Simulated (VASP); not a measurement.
# GdHO2 (P2_1/m) in VASP: single point with PBEsol

Aim: the single point of GdHO2 with PBEsol.

All numbers are computed with VASP 6.6.1; they aren't measurements. Logs are shortened: lines on timing, memory, paths and dates and some standing lists are left out, and cuts for length are marked.

## 1. The cell of the first run

Symmetry: P2_1/m, No. 11, monoclinic system. Conventional cell: a = 4.310 Å, b = 3.677 Å, c = 6.034 Å, α = 90.00°, β = 108.63°, γ = 90.00°. Gd (site symmetry m) has 7 O at 2.29 to 2.48 Å and 4 H at 2.92 to 3.13 Å within 3.2 Å. H (site symmetry m) has 1 O at 0.98 Å within 1.3 Å. Within 3.3 Å of O (site symmetry m) lie 4 Gd at 2.29 to 2.32 Å and 8 O at 2.84 to 3.19 Å and 4 H at 2.86 to 3.29 Å. Within 1.3 Å of O (site symmetry m) lie 1 H at 0.98 Å.

## 2. Single point, PBEsol, collinear spin, ferromagnetic start

File INCAR:

```
ALGO = Normal ; EDIFF = 1E-7
ENCUT = 520 ; GGA = PS
ISIF = 2 ; ISMEAR = 0
ISPIN = 2 ; LASPH = True
LCHARG = True ; LELF = True
LMAXMIX = 6 ; LORBIT = 11
LREAL = False ; LVHAR = True
LWAVE = False ; MAGMOM = 7.48 7.48 0 0 0 0 0 0
NBANDS = 45 ; NELM = 150
PREC = Accurate ; SIGMA = 0.02
```

File KPOINTS:

```
k-points
0
Gamma
  6 6 4
```

File POSCAR:

```
GdHO2
1.0
    4.3100110856      0.0000000000      0.0050462315
    0.0000000000      3.6765340431      0.0000000000
   -1.9341617531      0.0000000000      5.7160335386
Gd H O
2 2 4
Direct
    0.3328011614      0.7500000000      0.1904893513
    0.6671988386      0.2500000000      0.8095106487
    0.9857206702      0.7500000000      0.5739007230
    0.0142793298      0.2500000000      0.4260992770
    0.7642477635      0.7500000000      0.0471865266
    0.2357522365      0.2500000000      0.9528134734
    0.7542253458      0.7500000000      0.5606830216
    0.2457746542      0.2500000000      0.4393169784
```

Potentials or basis: VASP PAW PBE potentials, release 64 (Gd, H, O).

On the command line:

```
$ cat potpaw_PBE.64/Gd/POTCAR potpaw_PBE.64/H/POTCAR potpaw_PBE.64/O/POTCAR > POTCAR
$ mpirun -np 1 vasp_std > vasp.out
```

OUTCAR:

```text
EDIFF = 1E-7
   ENCUT = 520
   GGA = PS
   ISIF = 2
   ISMEAR = 0
   ISPIN = 2
   LASPH = True
   LORBIT = 11
   LREAL = False
   NELM = 150
   PREC = Accurate

 ion  position               nearest neighbor table
   1  0.333  0.750  0.190-   6 2.29   6 2.29   5 2.29   5 2.32   7 2.39   8 2.48   8 2.48
   2  0.667  0.250  0.810-   5 2.29   5 2.29   6 2.29   6 2.32   8 2.39   7 2.48   7 2.48
   3  0.986  0.750  0.574-   7 0.98
   4  0.014  0.250  0.426-   8 0.98
   5  0.764  0.750  0.047-   2 2.29   2 2.29   1 2.29   1 2.32
   6  0.236  0.250  0.953-   1 2.29   1 2.29   2 2.29   2 2.32
   7  0.754  0.750  0.561-   3 0.98   1 2.39   2 2.48   2 2.48
   8  0.246  0.250  0.439-   4 0.98   2 2.39   1 2.48   1 2.48

  LATTYP: Found a simple monoclinic cell.
 ALAT       =     4.3100140397
 B/A-ratio  =     0.8530213612
 C/A-ratio  =     1.4000889722
 COS(beta)  =    -0.3194131989

  Lattice vectors:

 A1 = (   4.3100110856,   0.0000000000,   0.0050462315)
 A2 = (   0.0000000000,   3.6765340431,   0.0000000000)
 A3 = (  -1.9341617531,   0.0000000000,   5.7160335386)

Analysis of symmetry for initial positions (statically):
=====================================================================
 Subroutine PRICEL returns:
 Original cell was already a primitive cell.

 Routine SETGRP: Setting up the symmetry group for a
 simple monoclinic supercell.

 Subroutine GETGRP returns: Found  4 space group operations
 (whereof  2 operations were pure point group operations)
 out of a pool of  4 trial point group operations.

The static configuration has the point symmetry S_2 .
 The point group associated with its full space group is C_2h.

Analysis of symmetry for dynamics (positions and initial velocities):
=====================================================================
 Subroutine PRICEL returns:
 Original cell was already a primitive cell.

 Routine SETGRP: Setting up the symmetry group for a
 simple monoclinic supercell.

 Subroutine GETGRP returns: Found  4 space group operations
 (whereof  2 operations were pure point group operations)
 out of a pool of  4 trial point group operations.

The dynamic configuration has the point symmetry S_2 .
 The point group associated with its full space group is C_2h.

Analysis of structural, dynamic, and magnetic symmetry:
=====================================================================
 Subroutine PRICEL returns:
 Original cell was already a primitive cell.

 Routine SETGRP: Setting up the symmetry group for a
 simple monoclinic supercell.

 Subroutine GETGRP returns: Found  4 space group operations
 (whereof  2 operations were pure point group operations)
 out of a pool of  4 trial point group operations.

The overall configuration has the point symmetry S_2 .
 The point group associated with its full space group is C_2h.

 Subroutine INISYM returns: Found  4 space group operations
 (whereof  2 operations are pure point group operations),
 and found     1 'primitive' translations

----------------------------------------------------------------------------------------

                                     Primitive cell

  volume of cell :      90.6116

  direct lattice vectors                    reciprocal lattice vectors
     4.310011086  0.000000000  0.005046231     0.231926081  0.000000000  0.078477943
     0.000000000  3.676534043  0.000000000     0.000000000  0.271995305  0.000000000
    -1.934161753  0.000000000  5.716033539    -0.000204749  0.000000000  0.174877207

  length of vectors
     4.310014040  3.676534043  6.034403127     0.244843817  0.271995305  0.174877327

  position of ions in fractional coordinates (direct lattice)
     0.332801161  0.750000000  0.190489351
     0.667198839  0.250000000  0.809510649
     0.985720670  0.750000000  0.573900723
     0.014279330  0.250000000  0.426099277
     0.764247764  0.750000000  0.047186527
     0.235752236  0.250000000  0.952813473
     0.754225346  0.750000000  0.560683022
     0.245774654  0.250000000  0.439316978

  ion indices of the primitive-cell ions
   primitive index   ion index
                 1           1
                 2           2
                 3           3
                 4           4
                 5           5
                 6           6
                 7           7
[... 64 lines left out ...]
   PREC   = accura    normal or accurate (medium, high low for compatibility)
   ISTART =      0    job   : 0-new  1-cont  2-samecut
   ICHARG =      2    charge: 1-file 2-atom 10-const
   ISPIN  =      2    spin polarized calculation?
   LNONCOLLINEAR =      F non collinear calculations
   LSORBIT =      F    spin-orbit coupling
   LASPH  =      T    aspherical Exc in radial PAW
   ENCUT  =  520.0 eV  38.22 Ry    6.18 a.u.   8.01  6.84 11.22*2*pi/ulx,y,z
   NELM   =    150;   NELMIN=  2; NELMDL= -5     # of ELM steps
   EDIFF  = 0.1E-06   stopping-criterion for ELM
   LREAL  =      F    real-space projection
   EDIFFG = 0.1E-05   stopping-criterion for IOM
   NSW    =      0    number of steps for IOM
   IBRION =     -1    ionic relax: 0-MD 1-quasi-New 2-CG
   NFREE  =      0    steps in history (QN), initial steepest desc. (CG)
   ISIF   =      2    stress and relaxation
   ISYM   =      2    0-nonsym 1-usesym 2-fastsym
   POTIM  = 0.5000    time-step for ionic-motion
   TEBEG  =    0.0;   TEEND  =   0.0 temperature during run
   PSTRESS=    0.0 pullay stress
   NELECT =      62.0000    total number of electrons
   NUPDOWN=      -1.0000    fix difference up-down
   EMIN   =  10.00;   EMAX   =-10.00  energy-range for DOS
   EFERMI =   0.00;   METHOD = LEGACY
   ISMEAR =     0;   SIGMA  =   0.02  broadening in eV -4-tet -1-fermi 0-gaus
   EFERMI_NEDOS =   21; number of points for ismear=-14 and -15
   IALGO  =     38    algorithm
   IMIX   =      4    mixing-type and parameters
     AMIX     =   0.40;   BMIX     =  1.00
     AMIX_MAG =   1.60;   BMIX_MAG =  1.00
  volume/ion in A,a.u.               =      11.33        76.43
  Fermi-wavevector in a.u.,A,eV,Ry     =   1.442594  2.726107 28.314780  2.081078
  Thomas-Fermi vector in A             =   2.561097
   LORBIT       =     11    0 simple, 1 ext, 2 COOP (PROOUT), +10 PAW based schemes
   GGA     = PS    functional components
   LHFCALC =     F    Hartree Fock is set to
   AEXX    =    0.0000 exact exchange contribution
   IVDW    =     0    specifies the selected vdW correction
   LEPSILON=     F    determine dielectric tensor
   LRPA    =     F    only Hartree local field effects (RPA)
 spin polarized calculation
 Gauss-broadening in eV      SIGMA  =   0.02
  energy-cutoff  :      520.00
  volume of cell :       90.61
 maximum number of plane-waves:      2460
   NGX = 17   NGY = 13   NGZ = 23

 number of electron      62.0000002 magnetization      13.9999986

 Free energy of the ion-electron system (eV)
  ---------------------------------------------------
  ext. energy  EPLUGINS =         0.00000000
  ---------------------------------------------------
  free energy    TOTEN  =       -72.72993821 eV

  energy without entropy =      -72.72993821  energy(sigma->0) =      -72.72993821

 E-fermi :   1.8446     XC(G=0): -10.9417

 val. band max:        1.6446337834   @ k =  -0.0000   0.0000   0.5000
 cond. band min:       4.7742459928   @ k =   0.0000   0.0000   0.0000
 fundamental gap:      3.1296122094
 Fermi energy:         1.8446285447

 spin component 1

 k-point     1 :       0.0000    0.0000    0.0000
  band No.  band energies     occupation
      1     -40.7331      1.00000
      2     -40.6611      1.00000
      3     -19.2910      1.00000
      4     -18.3600      1.00000
      5     -18.2388      1.00000
      6     -18.1751      1.00000
[... 1093 lines left out ...]
     42       7.7961      0.00000
     43       8.3894      0.00000

 [... further k-points ...]

 spin component 2

 k-point     1 :       0.0000    0.0000    0.0000
  band No.  band energies     occupation
      1     -37.6667      1.00000
      2     -37.5682      1.00000
      3     -18.0962      1.00000
      4     -16.8101      1.00000
      5     -16.4390      1.00000
      6     -16.2847      1.00000
[... 1093 lines left out ...]
     42       8.5799      0.00000
     43       9.1869      0.00000

 [... further k-points ...]

 [bands above 43 left out]

------------------------ aborting loop because EDIFF is reached ----------------------------------------

  FORCE on cell =-STRESS in cart. coord.  units (eV):
  Direction    XX          YY          ZZ          XY          YZ          ZX
  --------------------------------------------------------------------------------------
  -------------------------------------------------------------------------------------
  Total        0.3502788      0.0611901     -0.0085445      0.0000000      0.0000000      0.0187501
  in kB        6.1935646      1.0819521     -0.1510822      0.0000000      0.0000000      0.3315363
  external PRESSURE =       2.3748115 kB  Pullay stress =       0.0000000 kB

 VOLUME and BASIS-vectors are now :
 -----------------------------------------------------------------------------
  energy-cutoff  :      520.00
  volume of cell :       90.61
      direct lattice vectors                 reciprocal lattice vectors
     4.310011086  0.000000000  0.005046231     0.231926081  0.000000000  0.078477943
     0.000000000  3.676534043  0.000000000     0.000000000  0.271995305  0.000000000
    -1.934161753  0.000000000  5.716033539    -0.000204749  0.000000000  0.174877207

 POSITION                                       TOTAL-FORCE (eV/Angst)
 -----------------------------------------------------------------------------------
      1.06594      2.75740      1.09052        -0.005257      0.000000      0.041538
      1.30991      0.91913      4.63056         0.005257     -0.000000     -0.041538
      3.13845      2.75740      3.28541         0.137798     -0.000000      0.012091
     -0.76260      0.91913      2.43567        -0.137798     -0.000000     -0.012091
      3.20265      2.75740      0.27358         0.003370      0.000000      0.021436
     -0.82680      0.91913      5.44750        -0.003370     -0.000000     -0.021436
      2.16627      2.75740      3.20869        -0.117089     -0.000000     -0.011614
      0.20958      0.91913      2.51239         0.117089      0.000000      0.011614
 -----------------------------------------------------------------------------------
    total drift:                                0.000000      0.000000     -0.000000

  FREE ENERGIE OF THE ION-ELECTRON SYSTEM (eV)
  ---------------------------------------------------
  free  energy   TOTEN  =       -72.7299382083 eV

  energy  without entropy=      -72.7299382083  energy(sigma->0) =      -72.72993821

 total charge

# of ion       s       p       d       f       tot
--------------------------------------------------
    1        2.026   5.651   0.474   7.035  15.186
    2        2.026   5.651   0.474   7.035  15.186
    3        0.612   0.124   0.000   0.000   0.736
    4        0.612   0.124   0.000   0.000   0.736
    5        1.557   3.466   0.000   0.000   5.023
    6        1.557   3.466   0.000   0.000   5.023
    7        1.553   3.556   0.000   0.000   5.109
    8        1.553   3.556   0.000   0.000   5.109
--------------------------------------------------
tot         11.495  25.593   0.949  14.071  52.108

 magnetization (x)

# of ion       s       p       d       f       tot
--------------------------------------------------
    1       -0.005  -0.076   0.040   6.825   6.784
    2       -0.005  -0.076   0.040   6.825   6.784
    3        0.001   0.000   0.000   0.000   0.001
    4        0.001   0.000   0.000   0.000   0.001
    5       -0.002   0.005   0.000   0.000   0.003
    6       -0.002   0.005   0.000   0.000   0.003
    7       -0.000  -0.000   0.000   0.000  -0.001
    8       -0.000  -0.000   0.000   0.000  -0.001
--------------------------------------------------
tot         -0.013  -0.142   0.079  13.651  13.576
```

It took 16 min on 1 thread of Intel Xeon Platinum 8559C (Emerald Rapids), shared host; peak memory 0.49 GiB.

What came out:

```
Free energy                                           : -72.7299 eV
Pressure                                              : 0.2 GPa
Largest force                                         : 0.138 eV/Å
Band gap on the k mesh                                : 3.13 eV (least direct gap 3.16 eV)
Net moment                                            : 14.00 μB per cell
Site moments                                          : Gd +6.78; H +0.00; O +0.00, -0.00 (each value once) μB
Valence electrons inside the program's atomic spheres : Gd 15.19; H 0.74; O 5.02, 5.11 (each value once)
```

Forces on the atoms (eV/Å):
```
Gd  -0.005  0.000  0.042
Gd   0.005  0.000 -0.042
H    0.138  0.000  0.012
H   -0.138  0.000 -0.012
O    0.003  0.000  0.021
O   -0.003  0.000 -0.021
O   -0.117  0.000 -0.012
O    0.117  0.000  0.012
```

Caveat: the PAW data sets were made with another functional, which shifts forces and pressure a little; spin-orbit coupling is left out, which moves the levels of the heavy elements; semilocal functionals describe open f shells poorly, which spoils levels, moments and volumes.
